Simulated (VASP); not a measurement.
# TaN (P1) in VASP: further runs

The runs below take TaN through single point, with r2SCAN.

Everything below comes from runs of VASP 6.6.1. Logs are shortened: lines on timing, memory, paths and dates and some standing lists are left out, and cuts for length are marked.

### Step 1. The cell of the first run

The typed cell holds 2 atoms: a = 2.938 Å, b = 2.938 Å, c = 2.883 Å, α = 90.00°, β = 90.00°, γ = 120.00°.

### Step 2. Single point, r2SCAN (all N atoms moved +0.050 Å, as atom 2 along Cartesian [1 1 1])

POSCAR reads:

```
TaN
1.0
    2.9379988584      0.0000000000      0.0000000000
   -1.4689994292      2.5443816477      0.0000000000
    0.0000000000      0.0000000000      2.8830000000
Ta N
1 1
Direct
    0.3333333333      0.6666666667      0.5000000000
    0.0154983655      0.0113455910      0.0100130120
```

INCAR.step1 reads:

```
PREC = Accurate
ENCUT = 520
ISMEAR = 0
SIGMA = 0.15
LREAL = False
LASPH = True
NELM = 100
NBANDS = 15
GGA = PE
ALGO = Normal
EDIFF = 1E-4
LWAVE = True
LCHARG = False
```

INCAR.step2 reads:

```
PREC = Accurate
ENCUT = 520
EDIFF = 1E-6
ISMEAR = 0
SIGMA = 0.15
LREAL = False
LASPH = True
NELM = 100
ALGO = Normal
ISIF = 2
LWAVE = False
LCHARG = True
METAGGA = R2SCAN
LMIXTAU = True
LELF = True
LVHAR = True
NBANDS = 15
ISTART = 1
```

KPOINTS reads:

```
Automatic mesh
0
Gamma
  18 18 16
```

Potentials or basis: VASP PAW PBE potentials, release 64 (Ta_pv, N).

Command:

```
> cat potpaw_PBE.64/Ta_pv/POTCAR potpaw_PBE.64/N/POTCAR > POTCAR
> cp INCAR.step1 INCAR
> mpirun -np 1 vasp_std > vasp.out
> cp INCAR.step2 INCAR
> mpirun -np 1 vasp_std > vasp.out
```

OUTCAR:

```text
PREC = Accurate
   ENCUT = 520
   EDIFF = 1E-6
   ISMEAR = 0
   LREAL = False
   LASPH = True
   NELM = 100
   ISIF = 2
   METAGGA = R2SCAN
   ISTART = 1

 ion  position               nearest neighbor table
   1  0.333  0.667  0.500-   2 2.19   2 2.20   2 2.22   2 2.24   2 2.24   2 2.27
   2  0.015  0.011  0.010-   1 2.19   1 2.20   1 2.22   1 2.24   1 2.24   1 2.27

  LATTYP: Found a hexagonal cell.
 ALAT       =     2.9379988584
 C/A-ratio  =     0.9812801635

  Lattice vectors:

 A1 = (   2.9379988584,   0.0000000000,   0.0000000000)
 A2 = (  -1.4689994292,   2.5443816477,   0.0000000000)
 A3 = (   0.0000000000,   0.0000000000,   2.8830000000)

Analysis of symmetry for initial positions (statically):
=====================================================================
 Subroutine PRICEL returns:
 Original cell was already a primitive cell.

 Routine SETGRP: Setting up the symmetry group for a
 hexagonal supercell.

 Subroutine GETGRP returns: Found  1 space group operations
 (whereof  1 operations were pure point group operations)
 out of a pool of 24 trial point group operations.

The static configuration has the point symmetry C_1 .

Analysis of symmetry for dynamics (positions and initial velocities):
=====================================================================
 Subroutine PRICEL returns:
 Original cell was already a primitive cell.

 Routine SETGRP: Setting up the symmetry group for a
 hexagonal supercell.

 Subroutine GETGRP returns: Found  1 space group operations
 (whereof  1 operations were pure point group operations)
 out of a pool of 24 trial point group operations.

The dynamic configuration has the point symmetry C_1 .

 Subroutine INISYM returns: Found  1 space group operations
 (whereof  1 operations are pure point group operations),
 and found     1 'primitive' translations

----------------------------------------------------------------------------------------

                                     Primitive cell

  volume of cell :      21.5516

  direct lattice vectors                    reciprocal lattice vectors
     2.937998858  0.000000000  0.000000000     0.340367729  0.196511400  0.000000000
    -1.468999429  2.544381648  0.000000000     0.000000000  0.393022800  0.000000000
     0.000000000  0.000000000  2.883000000     0.000000000  0.000000000  0.346860909

  length of vectors
     2.937998858  2.937998858  2.883000000     0.393022800  0.393022800  0.346860909

  position of ions in fractional coordinates (direct lattice)
     0.333333333  0.666666667  0.500000000
     0.015498366  0.011345591  0.010013012

  ion indices of the primitive-cell ions
   primitive index   ion index
                 1           1
                 2           2

----------------------------------------------------------------------------------------

 KPOINTS: Automatic mesh

Automatic generation of k-mesh.
 Grid dimensions read from file:
 generate k-points for:   18   18   16

 Generating k-lattice:

  Cartesian coordinates                     Fractional coordinates (reciprocal lattice)
     0.018909318  0.010917300  0.000000000     0.055555556 -0.000000000  0.000000000
     0.000000000  0.021834600  0.000000000     0.000000000  0.055555556  0.000000000
     0.000000000  0.000000000  0.021678807     0.000000000  0.000000000  0.062500000

  Length of vectors
     0.021834600  0.021834600  0.021678807

  Shift w.r.t. Gamma in fractional coordinates (k-lattice)
     0.000000000  0.000000000  0.000000000

 Subroutine IBZKPT returns following result:
 ===========================================

 Found   2596 irreducible k-points:

 Following reciprocal coordinates:
            Coordinates               Weight
  0.000000  0.000000  0.000000      1.000000
  0.055556  0.000000  0.000000      2.000000
  0.000000  0.055556  0.000000      2.000000
 -0.055556  0.055556  0.000000      2.000000
  0.111111  0.000000  0.000000      2.000000
  0.000000  0.111111  0.000000      2.000000
[... 16 lines left out ...]
  0.444444 -0.000000  0.000000      2.000000
  0.000000  0.444444  0.000000      2.000000
 [... further k-points ...]
   k-points           NKPTS =   2596   k-points in BZ     NKDIM =   2596   number of bands    NBANDS=     15
   number of dos      NEDOS =    301   number of ions     NIONS =      2
   total plane-waves  NPLWV =  13824
   dimension x,y,z NGX =    24 NGY =   24 NGZ =   24
   dimension x,y,z NGXF=    48 NGYF=   48 NGZF=   48
   ions per type =               1   1
   NGX,Y,Z   is equivalent  to a cutoff of  13.58, 13.58, 13.84 a.u.
   NGXF,Y,Z  is equivalent  to a cutoff of  27.16, 27.16, 27.68 a.u.
 SYSTEM =  unknown system
   PREC   = accura    normal or accurate (medium, high low for compatibility)
   ISTART =      1    job   : 0-new  1-cont  2-samecut
   ICHARG =      0    charge: 1-file 2-atom 10-const
   ISPIN  =      1    spin polarized calculation?
   LNONCOLLINEAR =      F non collinear calculations
   LSORBIT =      F    spin-orbit coupling
   LASPH  =      T    aspherical Exc in radial PAW
   ENCUT  =  520.0 eV  38.22 Ry    6.18 a.u.   5.46  5.46  5.36*2*pi/ulx,y,z
   NELM   =    100;   NELMIN=  2; NELMDL=  0     # of ELM steps
   EDIFF  = 0.1E-05   stopping-criterion for ELM
   LREAL  =      F    real-space projection
   EDIFFG = 0.1E-04   stopping-criterion for IOM
   NSW    =      0    number of steps for IOM
   IBRION =     -1    ionic relax: 0-MD 1-quasi-New 2-CG
   NFREE  =      0    steps in history (QN), initial steepest desc. (CG)
   ISIF   =      2    stress and relaxation
   ISYM   =      2    0-nonsym 1-usesym 2-fastsym
   POTIM  = 0.5000    time-step for ionic-motion
   TEBEG  =    0.0;   TEEND  =   0.0 temperature during run
   PSTRESS=    0.0 pullay stress
   NELECT =      16.0000    total number of electrons
   NUPDOWN=      -1.0000    fix difference up-down
   EMIN   =  10.00;   EMAX   =-10.00  energy-range for DOS
   EFERMI =   0.00;   METHOD = LEGACY
   ISMEAR =     0;   SIGMA  =   0.15  broadening in eV -4-tet -1-fermi 0-gaus
   EFERMI_NEDOS =   21; number of points for ismear=-14 and -15
   IALGO  =     38    algorithm
   IMIX   =      4    mixing-type and parameters
     AMIX     =   0.40;   BMIX     =  1.00
     AMIX_MAG =   1.60;   BMIX_MAG =  1.00
  volume/ion in A,a.u.               =      10.78        72.72
  Fermi-wavevector in a.u.,A,eV,Ry     =   1.482366  2.801265 29.897546  2.197408
  Thomas-Fermi vector in A             =   2.596161
   LORBIT       =      0    0 simple, 1 ext, 2 COOP (PROOUT), +10 PAW based schemes
   METAGGA = R2SCAN    functional components
   LHFCALC =     F    Hartree Fock is set to
   AEXX    =    0.0000 exact exchange contribution
   IVDW    =     0    specifies the selected vdW correction
   LEPSILON=     F    determine dielectric tensor
   LRPA    =     F    only Hartree local field effects (RPA)
 non-spin polarized calculation
 Gauss-broadening in eV      SIGMA  =   0.15
  energy-cutoff  :      520.00
  volume of cell :       21.55
 maximum number of plane-waves:       605
 NGX is ok and might be reduce to    24

 number of electron      16.0000001 magnetization

 Free energy of the ion-electron system (eV)
  ---------------------------------------------------
  ext. energy  EPLUGINS =         0.00000000
  ---------------------------------------------------
  free energy    TOTEN  =       -60.37868922 eV

  energy without entropy =      -60.37813820  energy(sigma->0) =      -60.37841371

 E-fermi :   8.2011     XC(G=0): -14.3472

 val. band max:        8.1782432226   @ k =   0.0000   0.0000   0.4375
 cond. band min:       8.2362793712   @ k =   0.3333   0.3333   0.0000
 fundamental gap:      0.0580361486
 Fermi energy:         8.2011066875

 k-point     1 :       0.0000    0.0000    0.0000
  band No.  band energies     occupation
      1     -27.9207      2.00000
      2     -27.6624      2.00000
      3     -27.6591      2.00000
      4     -10.5913      2.00000
      5       3.3176      2.00000
      6       3.4241      2.00000
      7       3.8133      2.00000
      8       5.1147      2.00000
      9      10.6544      0.00000
     10      11.7680      0.00000
     11      12.1771      0.00000
     12      12.4222      0.00000
     13      12.5344      0.00000
     14      18.8313      0.00000
     15      22.2264      0.00000

 k-point     2 :       0.0556    0.0000    0.0000
  band No.  band energies     occupation
      1     -27.9164      2.00000
      2     -27.6972      2.00000
      3     -27.6665      2.00000
      4     -10.5279      2.00000
      5       3.1366      2.00000
      6       3.4730      2.00000
      7       3.8823      2.00000
      8       5.0312      2.00000
      9      10.8843      0.00000
     10      11.7806      0.00000
     11      12.0644      0.00000
     12      12.3910      0.00000
     13      12.6026      0.00000
     14      18.8313      0.00000
     15      22.1674      0.00000

 k-point     3 :       0.0000    0.0556    0.0000
  band No.  band energies     occupation
      1     -27.9163      2.00000
      2     -27.6949      2.00000
      3     -27.6693      2.00000
      4     -10.5252      2.00000
      5       3.1819      2.00000
      6       3.4054      2.00000
      7       3.9016      2.00000
      8       5.0189      2.00000
      9      10.8992      0.00000
     10      11.6494      0.00000
     11      12.1667      0.00000
     12      12.4609      0.00000
     13      12.5647      0.00000
     14      18.8313      0.00000
     15      22.2359      0.00000

 k-point     4 :      -0.0556    0.0556    0.0000
  band No.  band energies     occupation
      1     -27.9163      2.00000
      2     -27.6956      2.00000
      3     -27.6685      2.00000
      4     -10.5259      2.00000
      5       3.1753      2.00000
      6       3.4115      2.00000
      7       3.9029      2.00000
      8       5.0221      2.00000
      9      10.8978      0.00000
     10      11.6649      0.00000
     11      12.1550      0.00000
     12      12.4365      0.00000
     13      12.5825      0.00000
     14      18.8313      0.00000
     15      22.2189      0.00000
[... 307 lines left out ...]
 k-point    22 :      -0.3889    0.3889    0.0000
  band No.  band energies     occupation
      1     -28.6155      2.00000
      2     -27.8740      2.00000
      3     -27.7900      2.00000
      4      -8.5851      2.00000
      5      -0.1101      2.00000
      6       2.9388      2.00000
      7       4.4516      2.00000
      8       5.0655      2.00000
      9      11.4877      0.00000
     10      11.5523      0.00000
     11      13.2518      0.00000
     12      13.8416      0.00000
     13      15.4950      0.00000
     14      18.8282      0.00000
     15      21.9330      0.00000

 k-point    23 :       0.4444   -0.0000    0.0000
  band No.  band energies     occupation
      1     -28.6955      2.00000
      2     -27.8916      2.00000
      3     -27.7796      2.00000
      4      -8.4664      2.00000
      5      -0.2180      2.00000
      6       2.9402      2.00000
      7       4.6236      2.00000
      8       4.8052      2.00000
      9      11.4335      0.00000
     10      12.1509      0.00000
     11      13.4512      0.00000
     12      13.5815      0.00000
     13      15.9329      0.00000
     14      18.8229      0.00000
     15      20.7872      0.00000

 k-point    24 :       0.0000    0.4444    0.0000
  band No.  band energies     occupation
      1     -28.7042      2.00000
      2     -27.8954      2.00000
      3     -27.7761      2.00000
      4      -8.3353      2.00000
      5      -0.3913      2.00000
      6       2.7226      2.00000
      7       4.4874      2.00000
      8       4.9748      2.00000
      9      11.4910      0.00000
     10      12.0864      0.00000
     11      13.5319      0.00000
     12      13.9705      0.00000
     13      15.9297      0.00000
     14      18.8231      0.00000
     15      20.8286      0.00000

 [... further k-points ...]

------------------------ aborting loop because EDIFF is reached ----------------------------------------

  FORCE on cell =-STRESS in cart. coord.  units (eV):
  Direction    XX          YY          ZZ          XY          YZ          ZX
  --------------------------------------------------------------------------------------
  -------------------------------------------------------------------------------------
  Total        0.1386863      0.2250559      0.3495097     -0.0295865      0.0412379      0.0385123
  in kB       10.3101651     16.7310224     25.9831172     -2.1995092      3.0656911      2.8630701
  external PRESSURE =      17.6747682 kB  Pullay stress =       0.0000000 kB

 VOLUME and BASIS-vectors are now :
 -----------------------------------------------------------------------------
  energy-cutoff  :      520.00
  volume of cell :       21.55
      direct lattice vectors                 reciprocal lattice vectors
     2.937998858  0.000000000  0.000000000     0.340367729  0.196511400  0.000000000
    -1.468999429  2.544381648  0.000000000     0.000000000  0.393022800  0.000000000
     0.000000000  0.000000000  2.883000000     0.000000000  0.000000000  0.346860909

 POSITION                                       TOTAL-FORCE (eV/Angst)
 -----------------------------------------------------------------------------------
     -0.00000      1.69625      1.44150         0.379774      0.389950      0.416451
      0.02887      0.02887      0.02887        -0.379774     -0.389950     -0.416451
 -----------------------------------------------------------------------------------
    total drift:                                0.000256      0.000305      0.000167

  FREE ENERGIE OF THE ION-ELECTRON SYSTEM (eV)
  ---------------------------------------------------
  free  energy   TOTEN  =       -60.3786892178 eV

  energy  without entropy=      -60.3781382049  energy(sigma->0) =      -60.37841371
```

It took 41 min on 1 thread of Oxide Virtual Turin-like, shared host; peak memory 0.85 GiB.

Results:

| Item | Value |
| --- | --- |
| Free energy | -60.3787 eV |
| Pressure | 1.8 GPa |
| Largest force | 0.685 eV/Å |
| Band gap on the k mesh | zero (bands 8 and 9 overlap by 0.37 eV) |

Forces on the atoms (eV/Å):
```
Ta   0.380  0.390  0.416
N   -0.380 -0.390 -0.416
```

Caveat: the cell differs from its parent crystal (all N atoms moved +0.050 Å, as atom 2 along Cartesian [1 1 1]); the PAW data sets were made with another functional, which shifts forces and pressure a little; spin-orbit coupling is left out, which moves the levels of the heavy elements.

### Step 3. Single point, r2SCAN (all N atoms moved +0.087 Å, as atom 2 along Cartesian [1 1 1])

Edit POSCAR of step 2 so:

```diff
@@ -9,2 +9,2 @@
     0.3333333333      0.6666666667      0.5000000000
-    0.0154983655      0.0113455910      0.0100130120
+    0.0271221396      0.0198547842      0.0175227709
```

INCAR.step1 reads:

```
SYSTEM = TaN
  PREC = Accurate
  ENCUT = 520
  ISMEAR = 0
  SIGMA = 0.15
  LREAL = .False.
  LASPH = .True.
  NELM = 100
  NBANDS = 15
  GGA = PE
  ALGO = Normal
  EDIFF = 1E-4
  LWAVE = .True.
  LCHARG = .False.
```

INCAR.step2 reads:

```
SYSTEM = TaN
  PREC = Accurate
  ENCUT = 520
  EDIFF = 1E-6
  ISMEAR = 0
  SIGMA = 0.15
  LREAL = .False.
  LASPH = .True.
  NELM = 100
  ALGO = Normal
  ISIF = 2
  LWAVE = .False.
  LCHARG = .False.
  METAGGA = R2SCAN
  LMIXTAU = .True.
  NBANDS = 15
  ISTART = 1
```

KPOINTS reads:

```
Automatic mesh
0
Gamma
  18 18 16
  0 0 0
```

Potentials or basis: VASP PAW PBE potentials, release 64 (Ta_pv, N).

Command:

```
> cat potpaw_PBE.64/Ta_pv/POTCAR potpaw_PBE.64/N/POTCAR > POTCAR
> cp INCAR.step1 INCAR
> mpirun -np 1 vasp_std > vasp.out
> cp INCAR.step2 INCAR
> mpirun -np 1 vasp_std > vasp.out
```

Wall time 48 min (1 thread of Oxide Virtual Turin-like, shared host); peak memory 0.85 GiB.

Results (log left out):

- Free energy: -60.3434 eV
- Pressure: 2.6 GPa
- Largest force: 1.200 eV/Å
- Band gap on the k mesh: zero (bands 8 and 9 overlap by 0.28 eV)

Forces on the atoms (eV/Å):
```
Ta   0.652  0.685  0.739
N   -0.652 -0.685 -0.739
```

Stress tensor (GPa, compression positive):
```
 1.39 -0.32  0.83
-0.32  2.64  0.94
 0.83  0.94  3.80
```

Levels at points of the mesh, in eV from the Fermi level:
```tsv
k point	band 6	band 7	band 8	band 9	band 10	band 11
(0.00, 0.00, 0.00)	-4.76	-4.41	-3.01	2.36	3.40	4.11
(0.50, 0.00, 0.00)	-5.23	-3.67	-3.35	3.19	4.20	4.97
(0.00, 0.50, 0.00)	-5.61	-3.92	-3.04	3.28	4.13	5.42
(0.50, 0.50, 0.00)	-5.52	-4.06	-2.89	3.24	4.14	5.45
(0.00, 0.00, 0.50)	-4.38	-3.57	-0.12	-0.04	2.48	3.03
(0.50, 0.00, 0.50)	-6.64	-6.12	-0.21	4.44	5.47	6.10
(0.00, 0.50, 0.50)	-6.29	-5.79	-0.71	4.44	5.50	6.14
(0.50, 0.50, 0.50)	-6.38	-5.85	-0.59	4.37	5.49	6.13
```

Caveat: the cell differs from its parent crystal (all N atoms moved +0.087 Å, as atom 2 along Cartesian [1 1 1]); the PAW data sets were made with another functional, which shifts forces and pressure a little; spin-orbit coupling is left out, which moves the levels of the heavy elements.

The gap in the log of VASP goes by the Fermi energy; the results here count the filled bands.